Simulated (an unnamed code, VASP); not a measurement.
Al3GaN4 in VASP and in the unnamed code

```xyz
8
Lattice="3.0777 0.0000 0.0000 0.0000 3.0777 0.0000 0.0000 0.0000 8.6799" Properties=species:S:1:pos:R:3 pbc="T T T"
Al    0.0000    0.0000    6.5462
Al    1.5388    1.5388    0.0000
Al    0.0000    0.0000    2.1337
N     0.0000    1.5388    7.6120
N     1.5388    0.0000    1.0679
N     0.0000    1.5388    3.1872
N     1.5388    0.0000    5.4926
Ga    1.5388    1.5388    4.3399
```

Alike in both runs: task single point; functional PBE; k mesh 6 × 6 × 2; no spin polarisation.

```csv
,VASP,unnamed code
version,VASP 6.6.1,unnamed code
potentials or method,"VASP PAW PBE potentials, release 64 (Al, N, Ga_d)","plane waves, PAW"
plane-wave cutoff (eV),520,420
occupations,"gaussian, width 0.01 eV",fixed
valence electrons in the cell,42,42
```

|  | VASP | unnamed code | unnamed code less VASP |
| --- | --- | --- | --- |
| gap on the k mesh at the Fermi level (eV) | 3.27 | 3.27 | +0.007 |
| pressure (GPa) | 13.0 | 13.2 | +0.19 |
| rms of the force components (eV/Å) | 0.009 | 0.007 | -0.0014 |

Cost of the runs:

|  | VASP | unnamed code |
| --- | --- | --- |
| wall time | not given | 1.7 s |
| run on | 1 core | 2 threads |
| processor | Intel Xeon 6975P-C (Granite Rapids) | Arm Neoverse V2 |
| launch command | `mpirun -np 1 vasp_std > vasp.out` | `dft run input.yaml --threads 2 --pin off --max-ram 3686MiB --backend cpu --events-out ev --progress --plain --runs-dir out` |

Each time is that of a single run on a host shared with other jobs, which can slow it. A run may also have computed things that aren't shown. The unnamed code was a development build.
